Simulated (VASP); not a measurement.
# Br (Pm-3m) in VASP: further runs

Br is run at these levels: LDA; tasks: single point, relaxation of cell and atoms.

Program: VASP 6.6.1. These are calculated values, not measurements. Logs are shortened: lines on timing, memory, paths and dates and some standing lists are left out, and cuts for length are marked.

### Step 1. The cell of the first run

The structure is cubic, space group Pm-3m (No. 221). Conventional cell: a = 2.668 Å, b = 2.668 Å, c = 2.668 Å, α = 90.00°, β = 90.00°, γ = 90.00°. Br (site symmetry m-3m) has 6 Br at 2.67 Å within 3.5 Å.

### Step 2. Single point, LDA

Contents of INCAR:

```
ALGO = Normal ; EDIFF = 1E-6
ENCUT = 500 ; GGA_COMPAT = F
ISIF = 2 ; ISMEAR = -1
LASPH = T ; LCHARG = F
LREAL = F ; LWAVE = F
NBANDS = 10 ; NELM = 120
PREC = Accurate ; SIGMA = 0.1
```

Contents of KPOINTS:

```
k-points
0
Gamma
  14 14 14
```

Contents of POSCAR:

```
Br
1.0
    2.6676123583      0.0000000000      0.0000000000
    0.0000000000      2.6676123583      0.0000000000
    0.0000000000      0.0000000000      2.6676123583
Br
1
Direct
    0.0000000000      0.0000000000      0.0000000000
```

Potentials or basis: VASP PAW LDA potentials, release 64 (Br).

On the command line:

```
$ cat potpaw_LDA.64/Br/POTCAR > POTCAR
$ mpirun -np 1 vasp_std > vasp.out
```

OUTCAR:

```text
EDIFF = 1E-6
   ENCUT = 500
   ISIF = 2
   ISMEAR = -1
   LASPH = T
   LREAL = F
   NELM = 120
   PREC = Accurate

 ion  position               nearest neighbor table
   1  0.000  0.000  0.000-

  LATTYP: Found a simple cubic cell.
 ALAT       =     2.6676123583

  Lattice vectors:

 A1 = (   2.6676123583,   0.0000000000,   0.0000000000)
 A2 = (   0.0000000000,   2.6676123583,   0.0000000000)
 A3 = (   0.0000000000,   0.0000000000,   2.6676123583)

Analysis of symmetry for initial positions (statically):
=====================================================================
 Subroutine PRICEL returns:
 Original cell was already a primitive cell.

 Routine SETGRP: Setting up the symmetry group for a
 simple cubic supercell.

 Subroutine GETGRP returns: Found 48 space group operations
 (whereof 48 operations were pure point group operations)
 out of a pool of 48 trial point group operations.

The static configuration has the point symmetry O_h .

Analysis of symmetry for dynamics (positions and initial velocities):
=====================================================================
 Subroutine PRICEL returns:
 Original cell was already a primitive cell.

 Routine SETGRP: Setting up the symmetry group for a
 simple cubic supercell.

 Subroutine GETGRP returns: Found 48 space group operations
 (whereof 48 operations were pure point group operations)
 out of a pool of 48 trial point group operations.

The dynamic configuration has the point symmetry O_h .

 Subroutine INISYM returns: Found 48 space group operations
 (whereof 48 operations are pure point group operations),
 and found     1 'primitive' translations

----------------------------------------------------------------------------------------

                                     Primitive cell

  volume of cell :      18.9831

  direct lattice vectors                    reciprocal lattice vectors
     2.667612358  0.000000000  0.000000000     0.374867059  0.000000000  0.000000000
     0.000000000  2.667612358  0.000000000     0.000000000  0.374867059  0.000000000
     0.000000000  0.000000000  2.667612358     0.000000000  0.000000000  0.374867059

  length of vectors
     2.667612358  2.667612358  2.667612358     0.374867059  0.374867059  0.374867059

  position of ions in fractional coordinates (direct lattice)
     0.000000000  0.000000000  0.000000000

  ion indices of the primitive-cell ions
   primitive index   ion index
                 1           1

----------------------------------------------------------------------------------------

 KPOINTS: k-points

Automatic generation of k-mesh.
 Grid dimensions read from file:
 generate k-points for:   14   14   14

 Generating k-lattice:

  Cartesian coordinates                     Fractional coordinates (reciprocal lattice)
     0.026776219  0.000000000  0.000000000     0.071428571  0.000000000  0.000000000
     0.000000000  0.026776219  0.000000000     0.000000000  0.071428571  0.000000000
     0.000000000  0.000000000  0.026776219     0.000000000  0.000000000  0.071428571

  Length of vectors
     0.026776219  0.026776219  0.026776219

  Shift w.r.t. Gamma in fractional coordinates (k-lattice)
     0.000000000  0.000000000  0.000000000

 Subroutine IBZKPT returns following result:
 ===========================================

 Found    120 irreducible k-points:

 Following reciprocal coordinates:
            Coordinates               Weight
  0.000000  0.000000  0.000000      1.000000
  0.071429  0.000000  0.000000      6.000000
  0.142857  0.000000  0.000000      6.000000
  0.214286  0.000000  0.000000      6.000000
  0.285714  0.000000  0.000000      6.000000
  0.357143  0.000000  0.000000      6.000000
[... 16 lines left out ...]
  0.285714  0.214286  0.000000     24.000000
  0.357143  0.214286  0.000000     24.000000
 [... further k-points ...]
   k-points           NKPTS =    120   k-points in BZ     NKDIM =    120   number of bands    NBANDS=     10
   number of dos      NEDOS =    301   number of ions     NIONS =      1
   total plane-waves  NPLWV =   8000
   dimension x,y,z NGX =    20 NGY =   20 NGZ =   20
   dimension x,y,z NGXF=    40 NGYF=   40 NGZF=   40
   ions per type =               1
   NGX,Y,Z   is equivalent  to a cutoff of  12.46, 12.46, 12.46 a.u.
   NGXF,Y,Z  is equivalent  to a cutoff of  24.93, 24.93, 24.93 a.u.
 SYSTEM =  unknown system
   PREC   = accura    normal or accurate (medium, high low for compatibility)
   ISTART =      0    job   : 0-new  1-cont  2-samecut
   ICHARG =      2    charge: 1-file 2-atom 10-const
   ISPIN  =      1    spin polarized calculation?
   LNONCOLLINEAR =      F non collinear calculations
   LSORBIT =      F    spin-orbit coupling
   LASPH  =      T    aspherical Exc in radial PAW
   ENCUT  =  500.0 eV  36.75 Ry    6.06 a.u.   4.86  4.86  4.86*2*pi/ulx,y,z
   NELM   =    120;   NELMIN=  2; NELMDL= -5     # of ELM steps
   EDIFF  = 0.1E-05   stopping-criterion for ELM
   LREAL  =      F    real-space projection
   EDIFFG = 0.1E-04   stopping-criterion for IOM
   NSW    =      0    number of steps for IOM
   IBRION =     -1    ionic relax: 0-MD 1-quasi-New 2-CG
   NFREE  =      0    steps in history (QN), initial steepest desc. (CG)
   ISIF   =      2    stress and relaxation
   ISYM   =      2    0-nonsym 1-usesym 2-fastsym
   POTIM  = 0.5000    time-step for ionic-motion
   TEBEG  =    0.0;   TEEND  =   0.0 temperature during run
   PSTRESS=    0.0 pullay stress
   NELECT =       7.0000    total number of electrons
   NUPDOWN=      -1.0000    fix difference up-down
   EMIN   =  10.00;   EMAX   =-10.00  energy-range for DOS
   EFERMI =   0.00;   METHOD = LEGACY
   ISMEAR =    -1;   SIGMA  =   0.10  broadening in eV -4-tet -1-fermi 0-gaus
   EFERMI_NEDOS =   21; number of points for ismear=-14 and -15
   IALGO  =     38    algorithm
   IMIX   =      4    mixing-type and parameters
     AMIX     =   0.40;   BMIX     =  1.00
     AMIX_MAG =   1.60;   BMIX_MAG =  1.00
  volume/ion in A,a.u.               =      18.98       128.10
  Fermi-wavevector in a.u.,A,eV,Ry     =   1.173955  2.218453 18.751146  1.378170
  Thomas-Fermi vector in A             =   2.310360
   LORBIT       =      0    0 simple, 1 ext, 2 COOP (PROOUT), +10 PAW based schemes
   GGA     = CA    functional components
   LHFCALC =     F    Hartree Fock is set to
   AEXX    =    0.0000 exact exchange contribution
   IVDW    =     0    specifies the selected vdW correction
   LEPSILON=     F    determine dielectric tensor
   LRPA    =     F    only Hartree local field effects (RPA)
 non-spin polarized calculation
  energy-cutoff  :      500.00
  volume of cell :       18.98
 maximum number of plane-waves:       500
 NGX is ok and might be reduce to    20

 number of electron       6.9999996 magnetization

 Free energy of the ion-electron system (eV)
  ---------------------------------------------------
  ext. energy  EPLUGINS =         0.00000000
  ---------------------------------------------------
  free energy    TOTEN  =        -1.19553515 eV

  energy without entropy =       -1.17506121  energy(sigma->0) =       -1.18529818

 E-fermi :   7.1135     XC(G=0): -10.9974

 val. band max:        7.1016090950   @ k =   0.4286   0.3571   0.1429
 cond. band min:       7.1491531765   @ k =   0.3571   0.0714   0.0000
 fundamental gap:      0.0475440816
 Fermi energy:         7.1135480014

 k-point     1 :       0.0000    0.0000    0.0000
  band No.  band energies     occupation
      1     -12.6183      2.00000
      2       6.7231      1.96050
      3       6.7231      1.96050
      4       6.7231      1.96050
      5      14.2534      0.00000
      6      14.2534      0.00000
      7      14.3362      0.00000
      8      30.0835      0.00000
      9      30.0835      0.00000
     10      30.0835      0.00000

 k-point     2 :       0.0714    0.0000    0.0000
  band No.  band energies     occupation
      1     -12.5386      2.00000
      2       5.8959      1.99999
      3       6.7840      1.92853
      4       6.7840      1.92853
      5      14.3344      0.00000
      6      14.4064      0.00000
      7      15.2751      0.00000
      8      28.6559      0.00000
      9      28.6559      0.00000
     10      30.1444      0.00000

 k-point     3 :       0.1429    0.0000    0.0000
  band No.  band energies     occupation
      1     -12.3047      2.00000
      2       4.1527      2.00000
      3       6.9603      1.64486
      4       6.9603      1.64486
      5      14.5730      0.00000
      6      14.6984      0.00000
      7      17.4849      0.00000
      8      26.6041      0.00000
      9      26.6041      0.00000
     10      29.4966      0.00000

 k-point     4 :       0.2143    0.0000    0.0000
  band No.  band energies     occupation
      1     -11.9333      2.00000
      2       2.2545      2.00000
      3       7.2308      0.47283
      4       7.2308      0.47283
      5      14.9538      0.00000
      6      15.1815      0.00000
      7      19.9631      0.00000
      8      24.6887      0.00000
      9      24.6887      0.00000
     10      27.9799      0.00000
[... 222 lines left out ...]
 k-point    22 :       0.2143    0.2143    0.0000
  band No.  band energies     occupation
      1     -11.2503      2.00000
      2       2.8426      2.00000
      3       2.9051      2.00000
      4       7.7270      0.00432
      5      15.7132      0.00000
      6      17.6407      0.00000
      7      21.1686      0.00000
      8      22.3326      0.00000
      9      24.8274      0.00000
     10      26.0023      0.00000

 k-point    23 :       0.2857    0.2143    0.0000
  band No.  band energies     occupation
      1     -10.7789      2.00000
      2       1.1344      2.00000
      3       3.2896      2.00000
      4       8.0448      0.00018
      5      15.6165      0.00000
      6      16.9841      0.00000
      7      22.0318      0.00000
      8      23.6404      0.00000
      9      23.7539      0.00000
     10      26.0006      0.00000

 k-point    24 :       0.3571    0.2143    0.0000
  band No.  band energies     occupation
      1     -10.2754      2.00000
      2      -0.3102      2.00000
      3       3.7187      2.00000
      4       8.3583      0.00001
      5      14.6571      0.00000
      6      17.3631      0.00000
      7      22.4428      0.00000
      8      22.4432      0.00000
      9      23.9100      0.00000
     10      26.3990      0.00000

 [... further k-points ...]

------------------------ aborting loop because EDIFF is reached ----------------------------------------

  FORCE on cell =-STRESS in cart. coord.  units (eV):
  Direction    XX          YY          ZZ          XY          YZ          ZX
  --------------------------------------------------------------------------------------
  -------------------------------------------------------------------------------------
  Total        4.1845838      4.1845838      4.1845838      0.0000000     -0.0000000     -0.0000000
  in kB      353.1788477    353.1788477    353.1788477      0.0000000     -0.0000000     -0.0000000
  external PRESSURE =     353.1788477 kB  Pullay stress =       0.0000000 kB

 VOLUME and BASIS-vectors are now :
 -----------------------------------------------------------------------------
  energy-cutoff  :      500.00
  volume of cell :       18.98
      direct lattice vectors                 reciprocal lattice vectors
     2.667612358  0.000000000  0.000000000     0.374867059  0.000000000  0.000000000
     0.000000000  2.667612358  0.000000000     0.000000000  0.374867059  0.000000000
     0.000000000  0.000000000  2.667612358     0.000000000  0.000000000  0.374867059

 POSITION                                       TOTAL-FORCE (eV/Angst)
 -----------------------------------------------------------------------------------
      0.00000      0.00000      0.00000         0.000000      0.000000      0.000000
 -----------------------------------------------------------------------------------
    total drift:                               -0.000000     -0.000000      0.000000

  FREE ENERGIE OF THE ION-ELECTRON SYSTEM (eV)
  ---------------------------------------------------
  free  energy   TOTEN  =        -1.1955351497 eV

  energy  without entropy=       -1.1750612067  energy(sigma->0) =       -1.18529818
```

Wall time 8.4 s (1 thread of Intel Xeon 8481C, shared host); peak memory 0.13 GiB.

What came out:

```yaml
Free_energy: -1.1955 eV
Pressure: 35.3 GPa
Band_gap_on_the_k_mesh: zero (an odd number of electrons rules out a gap without spin polarisation)
```

Caveat: the cell stands under pressure; an odd number of electrons without spin polarisation forces a metal; a magnetic or distorted state may lie lower.

(Part 1 of 2 ends here.)

The gap in the log of VASP goes by the Fermi energy; the results here count the filled bands.